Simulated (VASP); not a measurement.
Here is a VASP 6.6.1 calculation.

Contents of INCAR:

```
PREC = Accurate
ENCUT = 520
EDIFF = 1E-7
ISMEAR = 0
SIGMA = 0.1
LREAL = F
LASPH = T
NELM = 60
ALGO = Normal
ISIF = 2
LWAVE = F
LCHARG = F
GGA = PE
NBANDS = 66
```

The input KPOINTS:

```
regular mesh
0
Gamma
  6 6 1
```

Contents of POSCAR:

```
Cd3SeS2
1.0
    4.2575171000      0.0000000000      0.0000000000
   -2.1287586000      3.6871180000      0.0000000000
    0.0000000000      0.0000000000     20.8188328000
Cd Se S
6 2 4
Direct
    0.3333333000      0.6666667000      0.0016690000
    0.3333333000      0.6666667000      0.3394170000
    0.3333333000      0.6666667000      0.6634450000
    0.6666667000      0.3333333000      0.1776180000
    0.6666667000      0.3333333000      0.5014240000
    0.6666667000      0.3333333000      0.8254670000
    0.3333333000      0.6666667000      0.1303450000
    0.6666667000      0.3333333000      0.9545090000
    0.3333333000      0.6666667000      0.4630300000
    0.3333333000      0.6666667000      0.7870790000
    0.6666667000      0.3333333000      0.3009550000
    0.6666667000      0.3333333000      0.6250430000
```

Potentials or basis: VASP PAW PBE potentials, release 64 (Cd, Se, S).

The run is started by

```bash
$ cat potpaw_PBE.64/Cd/POTCAR potpaw_PBE.64/Se/POTCAR potpaw_PBE.64/S/POTCAR > POTCAR
$ mpirun -np 1 vasp_std > vasp.out
```

Problem. Estimate the band gap on the k mesh.

Solution. 0.64 eV.

Problem. What does it give for the pressure?

Solution. 0.3 GPa.

Forces in eV/Å, atoms in the order of the input:
```
Cd   0.000  0.000  0.004
Cd   0.000  0.000 -0.003
Cd   0.000  0.000 -0.003
Cd   0.000  0.000  0.000
Cd   0.000  0.000 -0.003
Cd   0.000  0.000  0.001
Se   0.000  0.000 -0.004
Se   0.000  0.000 -0.004
S    0.000  0.000  0.003
S    0.000  0.000  0.003
S    0.000  0.000  0.005
S    0.000  0.000  0.002
```

Caveat: semilocal functionals underestimate gaps, and a narrow one can read as zero.

The PBE single point behind this (12 atoms in its input) took 2 min on one MPI rank of Intel Xeon 6975P-C (Granite Rapids). The host was shared, so the time is rough.
